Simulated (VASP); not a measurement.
# Hf3WSe2 (an interface model) in VASP: single point with PBEsol+D4

Aim: the single point of Hf3WSe2 (an interface model) with PBEsol+D4.

Program: VASP 6.6.1. These are calculated values, not measurements. Logs are shortened: lines on timing, memory, paths and dates and some standing lists are left out, and cuts for length are marked.

**1. The cell of the first run**

The cell holds layers of an interface, 6 atoms: a = 3.250 Å, b = 3.250 Å, c = 25.235 Å, α = 90.00°, β = 90.00°, γ = 120.00°.

**2. Single point, PBEsol+D4**

The input, INCAR:

```
SYSTEM = Hf3WSe2
PREC = Accurate
ENCUT = 400
EDIFF = 1E-6
ISMEAR = 1
SIGMA = 0.1
LREAL = .False.
LASPH = .True.
NELM = 120
ALGO = Normal
ISIF = 2
LWAVE = .False.
LCHARG = .False.
LDIPOL = .True.
IDIPOL = 3
DIPOL = 0.5 0.5 0.507
GGA = PS
IVDW = 13
NBANDS = 37
GGA_COMPAT = .False.
NELMDL = -8
```

The input, KPOINTS:

```
regular mesh
0
Gamma
  8 8 1
  0 0 0
```

The input, POSCAR:

```
Hf3WSe2
1.0
    3.2499135292      0.0000000000      0.0000000000
   -1.6249567646      2.8145076764      0.0000000000
    0.0000000000      0.0000000000     25.2352403945
Hf Se W
3 2 1
Direct
    0.6666666667      0.3333333333      0.2773898679
    0.3333333333      0.6666666667      0.3701417498
    0.6666666667      0.3333333333      0.4660466749
    0.6666666667      0.3333333333      0.5750588253
    0.6666666667      0.3333333333      0.7091533737
    0.0000000000      1.0000000000      0.6428227298
```

Potentials or basis: VASP PAW PBE potentials, release 64 (Hf_pv, Se, W_sv).

Run with:

```
$ cat potpaw_PBE.64/Hf_pv/POTCAR potpaw_PBE.64/Se/POTCAR potpaw_PBE.64/W_sv/POTCAR > POTCAR
$ mpirun -np 1 vasp_std > vasp.out
```

OUTCAR:

```text
SYSTEM = Hf3WSe2
   PREC = Accurate
   ENCUT = 400
   EDIFF = 1E-6
   ISMEAR = 1
   LREAL = .False.
   LASPH = .True.
   NELM = 120
   ISIF = 2
   GGA = PS
   IVDW = 13
   NELMDL = -8

 ion  position               nearest neighbor table
   1  0.667  0.333  0.277-   2 3.00   2 3.00   2 3.00
   2  0.333  0.667  0.370-   1 3.00   1 3.00   1 3.00   3 3.06   3 3.06   3 3.06
   3  0.667  0.333  0.466-   4 2.75   2 3.06   2 3.06   2 3.06
   4  0.667  0.333  0.575-   6 2.54   6 2.54   6 2.54   3 2.75
   5  0.667  0.333  0.709-   6 2.51   6 2.51   6 2.51
   6  0.000  0.000  0.643-   5 2.51   5 2.51   5 2.51   4 2.54   4 2.54   4 2.54

  LATTYP: Found a hexagonal cell.
 ALAT       =     3.2499135292
 C/A-ratio  =     7.7648959481

  Lattice vectors:

 A1 = (   3.2499135292,   0.0000000000,   0.0000000000)
 A2 = (  -1.6249567646,   2.8145076764,   0.0000000000)
 A3 = (   0.0000000000,   0.0000000000,  25.2352403945)

Analysis of symmetry for initial positions (statically):
=====================================================================
 Subroutine PRICEL returns:
 Original cell was already a primitive cell.

 Routine SETGRP: Setting up the symmetry group for a
 hexagonal supercell.

 Subroutine GETGRP returns: Found  6 space group operations
 (whereof  6 operations were pure point group operations)
 out of a pool of 24 trial point group operations.

The static configuration has the point symmetry C_3v.

Analysis of symmetry for dynamics (positions and initial velocities):
=====================================================================
 Subroutine PRICEL returns:
 Original cell was already a primitive cell.

 Routine SETGRP: Setting up the symmetry group for a
 hexagonal supercell.

 Subroutine GETGRP returns: Found  6 space group operations
 (whereof  6 operations were pure point group operations)
 out of a pool of 24 trial point group operations.

The dynamic configuration has the point symmetry C_3v.

 Subroutine INISYM returns: Found  6 space group operations
 (whereof  6 operations are pure point group operations),
 and found     1 'primitive' translations

----------------------------------------------------------------------------------------

                                     Primitive cell

  volume of cell :     230.8244

  direct lattice vectors                    reciprocal lattice vectors
     3.249913529  0.000000000  0.000000000     0.307700494  0.177650963  0.000000000
    -1.624956765  2.814507676  0.000000000     0.000000000  0.355301927  0.000000000
     0.000000000  0.000000000 25.235240394     0.000000000  0.000000000  0.039627124

  length of vectors
     3.249913529  3.249913529 25.235240394     0.355301927  0.355301927  0.039627124

  position of ions in fractional coordinates (direct lattice)
     0.666666667  0.333333333  0.277389868
     0.333333333  0.666666667  0.370141750
     0.666666667  0.333333333  0.466046675
     0.666666667  0.333333333  0.575058825
     0.666666667  0.333333333  0.709153374
     0.000000000  0.000000000  0.642822730

  ion indices of the primitive-cell ions
   primitive index   ion index
                 1           1
                 2           2
                 3           3
                 4           4
                 5           5
                 6           6

----------------------------------------------------------------------------------------

 KPOINTS: regular mesh

Automatic generation of k-mesh.
 Grid dimensions read from file:
 generate k-points for:    8    8    1

 Generating k-lattice:

  Cartesian coordinates                     Fractional coordinates (reciprocal lattice)
     0.038462562  0.022206370  0.000000000     0.125000000  0.000000000  0.000000000
     0.000000000  0.044412741  0.000000000     0.000000000  0.125000000  0.000000000
     0.000000000  0.000000000  0.039627124     0.000000000  0.000000000  1.000000000

  Length of vectors
     0.044412741  0.044412741  0.039627124

  Shift w.r.t. Gamma in fractional coordinates (k-lattice)
     0.000000000  0.000000000  0.000000000

 Subroutine IBZKPT returns following result:
 ===========================================

 Found     10 irreducible k-points:

 Following reciprocal coordinates:
            Coordinates               Weight
  0.000000  0.000000  0.000000      1.000000
  0.125000  0.000000  0.000000      6.000000
  0.250000  0.000000  0.000000      6.000000
  0.375000  0.000000  0.000000      6.000000
  0.500000  0.000000  0.000000      3.000000
  0.125000  0.125000  0.000000      6.000000
  0.250000  0.125000  0.000000     12.000000
  0.375000  0.125000  0.000000     12.000000
  0.250000  0.250000  0.000000      6.000000
  0.375000  0.250000  0.000000      6.000000
   k-points           NKPTS =     10   k-points in BZ     NKDIM =     10   number of bands    NBANDS=     37
   number of dos      NEDOS =    301   number of ions     NIONS =      6
   total plane-waves  NPLWV =  96768
   dimension x,y,z NGX =    24 NGY =   24 NGZ =  168
   dimension x,y,z NGXF=    48 NGYF=   48 NGZF=  336
   ions per type =               3   2   1
   NGX,Y,Z   is equivalent  to a cutoff of  12.28, 12.28, 11.07 a.u.
   NGXF,Y,Z  is equivalent  to a cutoff of  24.55, 24.55, 22.14 a.u.
 SYSTEM =  Hf3WSe2
   PREC   = accura    normal or accurate (medium, high low for compatibility)
   ISTART =      0    job   : 0-new  1-cont  2-samecut
   ICHARG =      2    charge: 1-file 2-atom 10-const
   ISPIN  =      1    spin polarized calculation?
   LNONCOLLINEAR =      F non collinear calculations
   LSORBIT =      F    spin-orbit coupling
   LASPH  =      T    aspherical Exc in radial PAW
   ENCUT  =  400.0 eV  29.40 Ry    5.42 a.u.   5.30  5.30 41.15*2*pi/ulx,y,z
   NELM   =    120;   NELMIN=  2; NELMDL= -8     # of ELM steps
   EDIFF  = 0.1E-05   stopping-criterion for ELM
   LREAL  =      F    real-space projection
   EDIFFG = 0.1E-04   stopping-criterion for IOM
   NSW    =      0    number of steps for IOM
   IBRION =     -1    ionic relax: 0-MD 1-quasi-New 2-CG
   NFREE  =      0    steps in history (QN), initial steepest desc. (CG)
   ISIF   =      2    stress and relaxation
   ISYM   =      2    0-nonsym 1-usesym 2-fastsym
   POTIM  = 0.5000    time-step for ionic-motion
   TEBEG  =    0.0;   TEEND  =   0.0 temperature during run
   PSTRESS=    0.0 pullay stress
   NELECT =      56.0000    total number of electrons
   NUPDOWN=      -1.0000    fix difference up-down
   EMIN   =  10.00;   EMAX   =-10.00  energy-range for DOS
   EFERMI =   0.00;   METHOD = LEGACY
   ISMEAR =     1;   SIGMA  =   0.10  broadening in eV -4-tet -1-fermi 0-gaus
   EFERMI_NEDOS =   21; number of points for ismear=-14 and -15
   IALGO  =     38    algorithm
   IMIX   =      4    mixing-type and parameters
     AMIX     =   0.40;   BMIX     =  1.00
     AMIX_MAG =   1.60;   BMIX_MAG =  1.00
  volume/ion in A,a.u.               =      38.47       259.61
  Fermi-wavevector in a.u.,A,eV,Ry     =   1.021042  1.929490 14.184438  1.042527
  Thomas-Fermi vector in A             =   2.154645
   LORBIT       =      0    0 simple, 1 ext, 2 COOP (PROOUT), +10 PAW based schemes
   GGA     = PS    functional components
   LHFCALC =     F    Hartree Fock is set to
   AEXX    =    0.0000 exact exchange contribution
   IVDW    =    13    specifies the selected vdW correction
   LEPSILON=     F    determine dielectric tensor
   LRPA    =     F    only Hartree local field effects (RPA)
 non-spin polarized calculation
 Methfessel and Paxton  Order N= 1 SIGMA  =   0.10
  energy-cutoff  :      400.00
  volume of cell :      230.82
 maximum number of plane-waves:      4229
 NGX is ok and might be reduce to    24
   NGX = 11   NGY = 11   NGZ = 83

 dipolmoment           0.000000      0.000000      0.002681 electrons x Angstroem

 number of electron      55.9999997 magnetization

 dipolmoment           0.000000      0.000000     -0.013952 electrons x Angstroem

 Free energy of the ion-electron system (eV)
  ---------------------------------------------------
  ext. energy  EPLUGINS =         0.00000000
  ---------------------------------------------------
  free energy    TOTEN  =       -53.11008410 eV

  energy without entropy =      -53.11163402  energy(sigma->0) =      -53.11060074

 E-fermi :   1.3126     XC(G=0):  -6.7173

 val. band max:        1.2589069144   @ k =   0.3750   0.0000   0.0000
 cond. band min:       1.3290617609   @ k =   0.0000   0.0000   0.0000
 fundamental gap:      0.0701548465
 Fermi energy:         1.3125583710

 k-point     1 :       0.0000    0.0000    0.0000
  band No.  band energies     occupation
      1     -73.5569      2.00000
      2     -37.8200      2.00000
      3     -37.6812      2.00000
      4     -37.6812      2.00000
      5     -29.6579      2.00000
      6     -29.4493      2.00000
[... 29 lines left out ...]
     36       3.1706     -0.00000
     37       3.5597      0.00000

 k-point     2 :       0.1250    0.0000    0.0000
  band No.  band energies     occupation
      1     -73.5551      2.00000
      2     -37.8124      2.00000
      3     -37.7210      2.00000
      4     -37.6905      2.00000
      5     -29.6342      2.00000
      6     -29.4483      2.00000
[... 29 lines left out ...]
     36       3.4499      0.00000
     37       3.4807      0.00000

 k-point     3 :       0.2500    0.0000    0.0000
  band No.  band energies     occupation
      1     -73.5506      2.00000
      2     -37.8159      2.00000
      3     -37.7939      2.00000
      4     -37.7128      2.00000
      5     -29.5820      2.00000
      6     -29.4570      2.00000
[... 29 lines left out ...]
     36       3.5792      0.00000
     37       3.9163      0.00000
[... 201 lines left out ...]
 k-point     9 :       0.2500    0.2500    0.0000
  band No.  band energies     occupation
      1     -73.5444      2.00000
      2     -37.8983      2.00000
      3     -37.7947      2.00000
      4     -37.7677      2.00000
      5     -29.5552      2.00000
      6     -29.5153      2.00000
[... 29 lines left out ...]
     36       3.6311      0.00000
     37       4.6441      0.00000

 k-point    10 :       0.3750    0.2500    0.0000
  band No.  band energies     occupation
      1     -73.5431      2.00000
      2     -37.9013      2.00000
      3     -37.8256      2.00000
      4     -37.7623      2.00000
      5     -29.5503      2.00000
      6     -29.5191      2.00000
[... 29 lines left out ...]
     36       4.0539      0.00000
     37       4.9848      0.00000

------------------------ aborting loop because EDIFF is reached ----------------------------------------

 vacuum level on the upper side and lower side of the slab       (xc-potential included)        -0.145         0.123

  DFT-D4 for vdW energy calculation

  Edisp (eV):   -1.00527

  FORCE on cell =-STRESS in cart. coord.  units (eV):
  Direction    XX          YY          ZZ          XY          YZ          ZX
  --------------------------------------------------------------------------------------
  -------------------------------------------------------------------------------------
  Total      -4.93169    -4.93169     0.04344     0.00000    -0.00000    -0.00000
  in kB     -34.23140   -34.23140     0.30152     0.00000    -0.00000    -0.00000
  external pressure =      -22.72 kB  Pullay stress =        0.00 kB

 VOLUME and BASIS-vectors are now :
 -----------------------------------------------------------------------------
  energy-cutoff  :      400.00
  volume of cell :      230.82
      direct lattice vectors                 reciprocal lattice vectors
     3.249913529  0.000000000  0.000000000     0.307700494  0.177650963  0.000000000
    -1.624956765  2.814507676  0.000000000     0.000000000  0.355301927  0.000000000
     0.000000000  0.000000000 25.235240394     0.000000000  0.000000000  0.039627124

 POSITION                                       TOTAL-FORCE (eV/Angst)
 -----------------------------------------------------------------------------------
      1.62496      0.93817      7.00000         0.000000     -0.000000      0.041522
     -0.00000      1.87634      9.34062         0.000000     -0.000000     -0.057210
      1.62496      0.93817     11.76080        -0.000000     -0.000000      0.020321
      1.62496      0.93817     14.51175        -0.000000     -0.000000     -0.050074
      1.62496      0.93817     17.89566         0.000000     -0.000000      0.067080
      0.00000      0.00000     16.22179        -0.000000      0.000000     -0.021639
 -----------------------------------------------------------------------------------
    total drift:                               -0.000000      0.000000      0.000304

  FREE ENERGIE OF THE ION-ELECTRON SYSTEM (eV)
  ---------------------------------------------------
  free  energy   TOTEN  =       -54.1153567143 eV

  energy  without entropy=      -54.1169066328  energy(sigma->0) =      -54.11587335

 vacuum level on the upper side and lower side of the slab         5.460         5.735
```

It took 6.4 min on 1 thread of Intel Xeon (Emerald Rapids), shared host; peak memory 0.33 GiB.

What came out:

```
Free energy                : -54.1154 eV
Largest force              : 0.067 eV/Å
Band gap on the k mesh     : zero (bands 28 and 29 overlap by 1.29 eV)
Dispersion energy per atom : -0.168 eV
```

Forces on the atoms (eV/Å):
```
Hf   0.000  0.000  0.042
Hf   0.000  0.000 -0.057
Hf   0.000  0.000  0.020
Se   0.000  0.000 -0.050
Se   0.000  0.000  0.067
W    0.000  0.000 -0.022
```

Caveat: the PAW data sets were made with another functional, which shifts forces and pressure a little; spin-orbit coupling is left out, which moves the levels of the heavy elements.

The gap in the log of VASP goes by the Fermi energy; the results here count the filled bands.